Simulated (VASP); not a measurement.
Write the native input for VASP 6.6.1 that does the following.

* Task: relaxation of cell and atoms
* Functional: PBE
* Potentials or basis: VASP PAW PBE potentials, release 64 (Ho_3, O), 4f in core
* Cutoff: 600 eV
* k mesh: 18 × 18 × 18
* Occupations: gaussian, width 0.1 eV
* Spin: no spin polarisation
* Dipole correction: no
* Mended: yes
* Further INCAR settings: ALGO = Normal; EDIFF = 1e-07; IBRION = 2; EDIFFG = -0.01; NSW = 100; ISIF = 3

The structure of HoO lies in POSCAR:

```
HoO
1.0
    2.9438553437      0.0000000000      0.0000000000
    0.0000000000      2.9438553437      0.0000000000
    0.0000000000      0.0000000000      2.9438553437
Ho O
1 1
Direct
    0.5000000000      0.5000000000      0.5000000000
    0.0000000000      0.0000000000      0.0000000000
```

The cell was built from a structure type or drawn by symmetry, and may not be a known phase.

One way to write it, as run:

INCAR

```
PREC     = Accurate       # precision mode
ENCUT    = 600            # plane-wave cutoff, eV
EDIFF    = 1E-7           # SCF threshold, eV
ISMEAR   = 0              # smearing method
SIGMA    = 0.1            # smearing width, eV
LREAL    = False          # projectors in reciprocal space
LASPH    = True           # aspherical terms in the spheres
NELM     = 200            # most SCF steps
ALGO     = Normal         # electronic algorithm
ISIF     = 3              # what is computed and relaxed
LWAVE    = False          # write WAVECAR
LCHARG   = False          # write CHGCAR
GGA      = PE             # functional
IBRION   = 2              # ionic algorithm
NSW      = 100            # ionic steps
EDIFFG   = -0.01          # ionic threshold
GGA_COMPAT= False        
NELMIN   = 4            
LMAXMIX  = 6              # l up to which the mixer works
```

KPOINTS

```
Automatic mesh
0
Gamma
  18 18 18
```

Potentials or basis: VASP PAW PBE potentials, release 64 (Ho_3, O), 4f in core.

Launch:

```sh
$ cat potpaw_PBE.64/Ho_3/POTCAR potpaw_PBE.64/O/POTCAR > POTCAR
$ mpirun -np 1 vasp_std > vasp.out
```

It gave:

```json
{"Pressure after relaxing": "0.1 GPa", "Band gap on the k mesh": "zero (an odd number of electrons rules out a gap without spin polarisation)"}
```

Caveat: the relaxation stopped at its first step, so nothing moved; spin-orbit coupling is left out, which moves the levels of the heavy elements; the 4f electrons are frozen in the core, so they carry no moment and show no levels; an odd number of electrons without spin polarisation forces a metal; a magnetic or distorted state may lie lower; the run has no spin polarisation.

Wall time 27 s on 1 thread of Intel(R) Xeon(R) Platinum 8488C (Sapphire Rapids) (shared host), peak memory 0.21 GiB.
